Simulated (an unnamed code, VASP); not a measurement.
## SiW2 in VASP and in the unnamed code

```
Si W
1.0
     2.77868    0.00000    0.00000
    -1.38934    2.40641    0.00000
     0.00000    0.00000    7.65122
Si W
1 2
Direct
  0.00000 0.00000 0.00000
  0.00000 0.00000 0.66955
  0.00000 0.00000 0.33045
```

Alike in both runs: functional PBE; k mesh 18 × 18 × 6; occupations gaussian, width 0.1 eV; no spin polarisation.

The unnamed code relaxed the structure, and its values are those at the end. VASP's run is a single point on that final structure, the one shown.

|  | VASP | unnamed code |
| --- | --- | --- |
| version | VASP 6.6.1 | unnamed code |
| potentials or method | VASP PAW PBE potentials, release 64 (Si, W_sv) | scalar-relativistic, plane waves, PAW |
| plane-wave cutoff (eV) | 520 | 420 |
| valence electrons in the cell | 32 | 32 |

|  | VASP | unnamed code | unnamed code less VASP |
| --- | --- | --- | --- |
| gap on the k mesh at the Fermi level (eV) | none | none | - |
| pressure (GPa) | 0.3 | 0.0 | -0.33 |
| rms of the force components (eV/Å) | 0.013 | 0.000 | -0.0131 |

A gap of «none» marks a metal or a gap that the smearing closes. The functional is the same, so the differences come from potentials, cutoffs and numerics.

Neither program's run includes spin-orbit coupling.

Time and hardware:

- unnamed code: 24 s of wall time on 1 thread of an Intel Xeon 6975P-C (Granite Rapids), started by `dft run input.yaml --threads 1 --pin off --max-ram 2560MiB --backend cpu --events-out ev --progress --plain --runs-dir out`.

Each run was timed once on a host shared with other jobs, which can slow it. The unnamed code's time covers its whole relaxation, of 6 steps. The unnamed code was a development build. These times show the scale of the cost.
